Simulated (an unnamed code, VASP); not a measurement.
**GaSb in VASP and in the unnamed code**

The input INCAR:

```
SYSTEM = GaSb
PREC = Accurate
ENCUT = 520
EDIFF = 1E-6
ISMEAR = 0
SIGMA = 0.15
LREAL = .False.
LASPH = .True.
NELM = 60
ALGO = Normal
ISIF = 2
LWAVE = .False.
LCHARG = .False.
GGA = PE
NBANDS = 16
```

File KPOINTS:

```
regular mesh
0
Gamma
  16 16 16
  0 0 0
```

File POSCAR:

```
GaSb
1.0
   -1.5870207675      2.4953890232      3.0270961083
    1.5870207675     -2.4953890232      3.0270961083
    1.5870207675      2.4953890232     -3.0270961083
Ga Sb
1 1
Direct
    0.0000000000      0.0000000000      0.0000000000
    0.5000000000      0.5000000000      0.0000000000
```

Input for the unnamed code:

```yaml
crystal:
  lattice:
    - [-1.5870207675, 2.4953890232, 3.0270961083]
    - [1.5870207675, -2.4953890232, 3.0270961083]
    - [1.5870207675, 2.4953890232, -3.0270961083]
  atoms:
    - { symbol: Ga, position: [0.0, 0.0, 0.0] }
    - { symbol: Sb, position: [0.5, 0.5, 0.0] }
basis:
  ecutwfc: 420
kpoints:
  mp_grid: { grid: [16, 16, 16] }
hamiltonian:
  xc: pbe
  pseudopotentials: { kind: paw, paw: { folder: soft_1 } }
scf:
  occupations: { method: gaussian, width: 0.15 }
output:
  forces: true
  stress: true
  eigenvalues: true
  write_density: true
  write_potential: true
  elf: true
  volumetric_format: npy
```

Change from the starting cell: strain +e along x and -e along y +0.0133, strain +e along z and -e/2 along x and y +0.0500.

Alike in both runs: task single point; functional PBE; k mesh 16 × 16 × 16; occupations gaussian, width 0.15 eV; no spin polarisation.

|  | VASP | unnamed code |
| --- | --- | --- |
| version | VASP 6.6.1 | unnamed code |
| potentials or method | VASP PAW PBE potentials, release 64 (Ga_d, Sb) | scalar-relativistic, plane waves, PAW |
| plane-wave cutoff (eV) | 520 | 420 |
| valence electrons in the cell | 18 | 28 |

The unnamed code gave:

- gap on the k mesh at the Fermi level (eV): none
- pressure (GPa): 0.8
- traceless stress, the component that is largest in VASP (GPa): -5.29

Q: What did VASP give for the same quantities?

A: gap on the k mesh at the Fermi level (eV): none; pressure (GPa): 0.7; traceless stress, the component that is largest in VASP (GPa): -5.31.

A gap of «none» marks a metal or a gap that the smearing closes. The functional is the same, so the differences come from potentials, cutoffs and numerics. VASP's potentials hold 18 valence electrons a cell and the unnamed code's 28, so a difference there can come from the potentials and not from the codes.

Neither program's run includes spin-orbit coupling.

How long it took:

|  | VASP | unnamed code |
| --- | --- | --- |
| wall time | not given | 15 s |
| run on | 1 core | 2 threads |
| processor | Intel Xeon 8259CL | Intel Xeon Platinum 8488C (Sapphire Rapids) |
| launch command | `mpirun -np 1 vasp_std > vasp.out` | `dft run input.yaml --threads 2 --pin off --max-ram 4096MiB --backend cpu --events-out ev --progress --plain --runs-dir out` |

Each run was timed once on a shared host, so it is rough. A time includes anything else that the run computed. The unnamed code was a development build. These times show the scale of the cost.
